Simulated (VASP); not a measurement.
# LiCl (R-3m) in VASP: notebook, part 2 of 2

VASP 6.6.1. The steps go on from the part before.

## (3) Vibrations by perturbation theory, PBE

This run uses another cell than the first one, of 25.30 Å³/atom.

INCAR reads:

```
PREC     = Accurate       # precision mode
ENCUT    = 520            # plane-wave cutoff, eV
EDIFF    = 1E-8           # SCF threshold, eV
ISMEAR   = 0              # smearing method
SIGMA    = 0.01           # smearing width, eV
LREAL    = False          # projectors in reciprocal space
LASPH    = True           # aspherical terms in the spheres
NELM     = 80             # most SCF steps
ALGO     = Normal         # electronic algorithm
ISIF     = 2              # what is computed and relaxed
LWAVE    = False          # write WAVECAR
LCHARG   = True           # write CHGCAR
GGA      = PE             # functional
IBRION   = 8              # ionic algorithm
NSW      = 1              # ionic steps
LEPSILON = True           # dielectric tensor by DFPT
```

KPOINTS reads:

```
Automatic mesh
0
Gamma
  6 6 6
```

POSCAR reads:

```
LiCl
1.0
    2.0210171477      1.1668347943      7.1510220907
   -2.0210171477      1.1668347943      7.1510220907
    0.0000000000     -2.3336695885      7.1510220907
Li Cl
2 2
Direct
    0.8830248662      0.8830248662      0.8830248662
    0.1169751338      0.1169751338      0.1169751338
    0.2326958918      0.2326958918      0.2326958918
    0.7673041082      0.7673041082      0.7673041082
```

Potentials or basis: VASP PAW PBE potentials, release 64 (Li_sv, Cl).

On the command line:

```console
$ cat potpaw_PBE.64/Li_sv/POTCAR potpaw_PBE.64/Cl/POTCAR > POTCAR
$ mpirun -np 1 vasp_std > vasp.out
```

OUTCAR:

```text
PREC = Accurate
   ENCUT = 520
   EDIFF = 1E-8
   ISMEAR = 0
   LREAL = False
   LASPH = True
   NELM = 80
   ISIF = 2
   GGA = PE
   IBRION = 8
   NSW = 1
   LEPSILON = True

 ion  position               nearest neighbor table
   1  0.883  0.883  0.883-   3 2.36   3 2.36   3 2.36   4 2.48
   2  0.117  0.117  0.117-   4 2.36   4 2.36   4 2.36   3 2.48
   3  0.233  0.233  0.233-   1 2.36   1 2.36   1 2.36   2 2.48
   4  0.767  0.767  0.767-   2 2.36   2 2.36   2 2.36   1 2.48

  LATTYP: Found a trigonal (rhomboedric) cell.
 ALAT       =     7.5221759279
 COS(alpha) =     0.8556279845

  Lattice vectors:

 A1 = (   2.0210171477,   1.1668347943,   7.1510220907)
 A2 = (  -2.0210171477,   1.1668347943,   7.1510220907)
 A3 = (   0.0000000000,  -2.3336695885,   7.1510220907)

Analysis of symmetry for initial positions (statically):
=====================================================================
 Subroutine PRICEL returns:
 Original cell was already a primitive cell.

 Routine SETGRP: Setting up the symmetry group for a
 trigonal (rhombohedral) supercell.

 Subroutine GETGRP returns: Found 12 space group operations
 (whereof 12 operations were pure point group operations)
[... 715 lines left out ...]
  x    -0.00000     0.00000     0.00000    -2.78413     0.00000     2.12868
  y    -2.78413     2.78413     0.00000     0.00000     2.19854     0.00000
  z     1.77379     1.77379     4.63537     0.00000     0.00000     0.00000

 SECOND DERIVATIVES (NOT SYMMETRIZED)
 ------------------------------------
               1X          1Y          1Z          2X          2Y          2Z          3X          3Y          3Z          4X          4Y          4Z
  1X    -2.805554    0.000000   -0.000000    0.134782    0.000000    0.000000    2.387788    0.000000   -0.000000    0.282984    0.000000    0.000000
  1Y     0.000000   -2.805554   -0.000000    0.000000    0.134782   -0.000000   -0.000000    2.387788    0.000000    0.000000    0.282984    0.000000
  1Z     0.000000   -0.000000   -1.583100    0.000000   -0.000000   -0.007696    0.000000    0.000000    0.818033    0.000000    0.000000    0.772763
  2X     0.134782    0.000000    0.000000   -2.805554    0.000000   -0.000000    0.282984    0.000000    0.000000    2.387788    0.000000   -0.000000
  2Y     0.000000    0.134782   -0.000000    0.000000   -2.805554   -0.000000    0.000000    0.282984    0.000000   -0.000000    2.387788    0.000000
  2Z     0.000000   -0.000000   -0.007696    0.000000   -0.000000   -1.583100    0.000000    0.000000    0.772763    0.000000    0.000000    0.818033
  3X     2.338489   -0.000000    0.000000    0.213784    0.000000   -0.000000   -2.843546    0.000000   -0.000000    0.291273    0.000000   -0.000000
  3Y     0.000000    2.338489    0.000000    0.000000    0.213784    0.000000   -0.000000   -2.843546   -0.000000    0.000000    0.291273    0.000000
  3Z     0.000000    0.000000    0.866604    0.000000    0.000000    0.730738    0.000000   -0.000000   -2.506625    0.000000    0.000000    0.909283
  4X     0.213784    0.000000   -0.000000    2.338489   -0.000000    0.000000    0.291273    0.000000   -0.000000   -2.843546    0.000000   -0.000000
  4Y     0.000000    0.213784    0.000000    0.000000    2.338489    0.000000    0.000000    0.291273    0.000000   -0.000000   -2.843546   -0.000000
  4Z     0.000000    0.000000    0.730738    0.000000    0.000000    0.866604    0.000000    0.000000    0.909283    0.000000   -0.000000   -2.506625

 Eigenvectors and eigenvalues of the dynamical matrix
 ----------------------------------------------------

   1 f  =   10.683204 THz    67.124552 2PiTHz  356.353338 cm-1    44.182163 meV
             X         Y         Z           dx          dy          dz
      0.000000  0.000000 18.943591    -0.000002    0.666499    0.000000
      0.000000  0.000000  2.509475     0.000002   -0.666499   -0.000000
      0.000000  0.000000  4.992040     0.000001   -0.236177   -0.000000
      0.000000  0.000000 16.461026    -0.000001    0.236177    0.000000
[... 71 lines left out ...]
  12 f/i=    0.087296 THz     0.548495 2PiTHz    2.911870 cm-1     0.361026 meV
             X         Y         Z           dx          dy          dz
      0.000000  0.000000 18.943591    -0.125925   -0.252247    0.000000
      0.000000  0.000000  2.509475    -0.125925   -0.252247    0.000000
      0.000000  0.000000  4.992040    -0.289639   -0.580193    0.000000
      0.000000  0.000000 16.461026    -0.289639   -0.580193    0.000000

--------------------------------------------------------------------------------------------------------

 MACROSCOPIC STATIC DIELECTRIC TENSOR IONIC CONTRIBUTION
 ------------------------------------------------------
           1.519111     0.000000     0.000000
           0.000000     1.519111     0.000000
           0.000000     0.000000     1.261081
 ------------------------------------------------------

 ELASTIC MODULI CONTR FROM IONIC RELAXATION (kBar)
 Direction    XX          YY          ZZ          XY          YZ          ZX
 --------------------------------------------------------------------------------
 XX        -118.1161     57.6577    -67.7882     -0.0000     42.6642      0.0000
 YY          57.6577   -118.1161    -67.7882      0.0000    -42.6642     -0.0000
 ZZ         -67.7882    -67.7882   -266.4883     -0.0000     -0.0000      0.0000
 XY          -0.0000      0.0000     -0.0000    -87.8869      0.0000     41.3687
 YZ          42.6642    -42.6642     -0.0000      0.0000    -87.2108     -0.0000
 ZX           0.0000     -0.0000      0.0000     41.3687     -0.0000    -81.5243
 --------------------------------------------------------------------------------

 PIEZOELECTRIC TENSOR IONIC CONTR  for field in x, y, z        (C/m^2)
          XX          YY          ZZ          XY          YZ          ZX
  --------------------------------------------------------------------------------
  x    -0.00000     0.00000     0.00000    -0.00000     0.00000     0.00000
  y    -0.00000     0.00000    -0.00000     0.00000     0.00000    -0.00000
  z    -0.00000    -0.00000    -0.00000     0.00000    -0.00000    -0.00000
```

It took 46 min on 1 thread of Intel Xeon 6975P-C (Granite Rapids), shared host; peak memory 0.81 GiB.

What came out:

```yaml
Electronic_dielectric_tensor_diagonal: 2.20, 2.20, 2.01
Born_charges_mean_of_the_diagonal: Li +0.95; Cl -0.95 e
Highest_phonon_frequency_at_Γ_LO-TO_splitting_left_out: 356 cm⁻¹
```

Phonon frequencies in cm⁻¹ (negative: imaginary):
```csv
q point,frequencies
"(0.000, 0.000, 0.000)",-3 -3 0 105 105 162 247 272 351 351 356 356
```

Electronic dielectric tensor:
```
2.20 0.00 0.00
0.00 2.20 0.00
0.00 0.00 2.01
```

Born effective charge tensors (e):
atom 1, Li
```
1.05 0.00 0.00
0.00 1.05 0.00
0.00 0.00 0.75
```
atom 2, Li
```
1.05 0.00 0.00
0.00 1.05 0.00
0.00 0.00 0.75
```
atom 3, Cl
```
-1.05  0.00  0.00
 0.00 -1.05  0.00
 0.00  0.00 -0.75
```
atom 4, Cl
```
-1.05  0.00  0.00
 0.00 -1.05  0.00
 0.00  0.00 -0.75
```

Caveat: the cutoff is under 1.25 times the usual one of these potentials, so pressure, stress and relaxed cells hold a basis-set (Pulay) error.
